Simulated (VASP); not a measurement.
Runs of VASP 6.6.1 on ScSi3. The structure is that of space group Pm-3m (No. 221), or close to it. The cells are those of the table. 

```tsv
level	potentials or basis	U	cell	gap on the mesh (eV)	pressure (GPa)
r2SCAN	VASP PAW PBE potentials, release 64 (Sc_sv, Si)	-	a = 3.966 Å, 4 atoms	none	(b)
PBE	VASP PAW PBE potentials, release 64 (Sc_sv, Si)	-	a = 4.003 Å, 4 atoms	none	-2.5
PBE	VASP PAW PBE potentials, release 64 (Sc_sv, Si)	-	a = 3.891 Å, 4 atoms	none	6.4
PBE	VASP PAW PBE potentials, release 64 (Sc_sv, Si)	-	a = 3.966 Å, 4 atoms	none	0.2
PBEsol	VASP PAW PBE potentials, release 64 (Sc_sv, Si)	-	a = 3.966 Å, 4 atoms	none	-2.9
PBE+U	VASP PAW PBE potentials, release 64 (Sc_sv, Si)	Sc d U = 5.0 eV	a = 3.966 Å, 4 atoms	none	6.4
LDA	VASP PAW LDA potentials, release 64 (Sc_sv, Si)	-	a = 3.966 Å, 4 atoms	none	-5.1
PBE	VASP PAW PBE potentials, release 64 (Sc_sv, Si)	-	a = 3.966 Å, angles 90.6, 90.0, 90.0°, 4 atoms	none	0.2
PBE	VASP PAW PBE potentials, release 64 (Sc_sv, Si)	-	a = 4.018 Å, 4 atoms	none	-3.4
PBE	VASP PAW PBE potentials, release 64 (Sc_sv, Si)	-	a = 3.912 Å, 4 atoms	none	(a)
```

Alike in all rows: task single point; no spin polarisation; k mesh 8 × 8 × 8; cutoff (eV) 520; smearing gaussian 0.05 eV.

Q: Fill in the values left out.

A: (a) 4.5; (b) -0.9.

Caveats: the PAW data sets were made with another functional, which shifts forces and pressure a little (some runs); U without spin polarisation on a metal has little footing (some runs); the U is typed as a test and isn't derived for this compound (some runs).

A gap of «none» marks levels without a gap at the run's occupations.

Wall-clock times with 4 atoms in the input: PBEsol single point, 19 s; LDA single point, 24 s; PBE single point (6 runs), 19 s to 15 min each; PBE+U single point, 61 s; r2SCAN single point, 1.7 min. They ran on one MPI rank of AMD EPYC 7R13 (Zen 3) or Intel Xeon Platinum 8559C (Emerald Rapids). Launch command: `mpirun -np 1 vasp_std > vasp.out`. The times give a sense of scale, and aren't a controlled comparison. The hosts were shared with other jobs, which can slow a run.
